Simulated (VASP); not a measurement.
Here is a VASP 6.6.1 calculation.

INCAR

```
PREC = Accurate
ENCUT = 500
EDIFF = 1E-6
ISMEAR = 0
SIGMA = 0.1
LREAL = F
LASPH = T
NELM = 120
ALGO = Normal
ISIF = 2
LWAVE = F
LCHARG = T
GGA = PE
LELF = T
LVHAR = T
NBANDS = 11
GGA_COMPAT = F
```

File KPOINTS:

```
regular mesh
0
Gamma
  18 18 18
```

Contents of POSCAR:

```
Pt
1.0
    0.0000000000      1.9849647118      1.9849647118
    1.9849647118      0.0000000000      1.9849647118
    1.9849647118      1.9849647118      0.0000000000
Pt
1
Direct
    0.0000000000      0.0000000000      0.0000000000
```

Potentials or basis: VASP PAW PBE potentials, release 64 (Pt).

The run is started by

```console
$ cat potpaw_PBE.64/Pt/POTCAR > POTCAR
$ mpirun -np 1 vasp_std > vasp.out
```

Question: What does it give for the band gap on the k mesh?

Answer: Zero (bands 5 and 6 overlap by 2.09 eV).

Question: Estimate the pressure.

Answer: -0.4 GPa.

Caveat: spin-orbit coupling is left out, which moves the levels of the heavy elements.

Time and hardware: the PBE single point behind this took 23 s of wall time on one MPI rank of Intel Xeon (Emerald Rapids). The host was shared, so the time is rough.
